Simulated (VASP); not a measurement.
Write the native input for VASP 6.6.1 that does the following.

```yaml
Task: relaxation of cell and atoms
Functional: PBE
Potentials_or_basis: VASP PAW PBE potentials, release 64 (Be, Mo_sv, C)
Cutoff: 600 eV
k_mesh: 6 × 6 × 6
Occupations: gaussian, width 0.1 eV
Spin: no spin polarisation
Dipole_correction: no
Further_INCAR_settings: ALGO = Normal; EDIFF = 1e-07; IBRION = 2; EDIFFG = -0.04; NSW = 90; ISIF = 3
```

The structure of BeMoC4 lies in POSCAR:

```
BeMoC4
1.0
    0.0000000000      2.9063457970      2.9063457970
    2.9063457970      0.0000000000      2.9063457970
    2.9063457970      2.9063457970      0.0000000000
Be Mo C
1 1 4
Direct
    0.7500000000      0.7500000000      0.7500000000
    0.5000000000      0.5000000000      0.5000000000
    0.0963356790      0.0963356790      0.0963356790
    0.0963356790      0.0963356790      0.7109929631
    0.0963356790      0.7109929631      0.0963356790
    0.7109929631      0.0963356790      0.0963356790
```

The cell was generated, and may not be a known phase.

These files were run (other wordings do the same):

INCAR

```
PREC = Accurate
ENCUT = 600
EDIFF = 1E-7
ISMEAR = 0
SIGMA = 0.1
LREAL = F
LASPH = T
NELM = 120
ALGO = Normal
ISIF = 3
LWAVE = F
LCHARG = F
GGA = PE
IBRION = 2
NSW = 90
EDIFFG = -0.04
GGA_COMPAT = F
NELMIN = 4
```

KPOINTS

```
Automatic mesh
0
Gamma
  6 6 6
```

Potentials or basis: VASP PAW PBE potentials, release 64 (Be, Mo_sv, C).

Launch:

```bash
$ cat potpaw_PBE.64/Be/POTCAR potpaw_PBE.64/Mo_sv/POTCAR potpaw_PBE.64/C/POTCAR > POTCAR
$ mpirun -np 1 vasp_std > vasp.out
```

Results of the run:

The relaxed volume is 8.20 Å³/atom. The relaxed cell is a = 4.112 Å, b = 4.112 Å, c = 4.112 Å, α = 60.00°, β = 60.00°, γ = 60.00°, the space group after relaxing (to 0.1 Å) is F-43m (No. 216) and the energy gained by relaxing is 0.4 meV/atom. The ionic steps are 3. The pressure after relaxing is -0.4 GPa. The largest force after relaxing is 0.011 eV/Å and the band gap on the k mesh is zero (bands 16 and 17 overlap by 2.97 eV).

Wall time 58 s on 1 thread of Intel(R) Xeon(R) Processor (Emerald Rapids), on a shared host, peak memory 0.22 GiB.
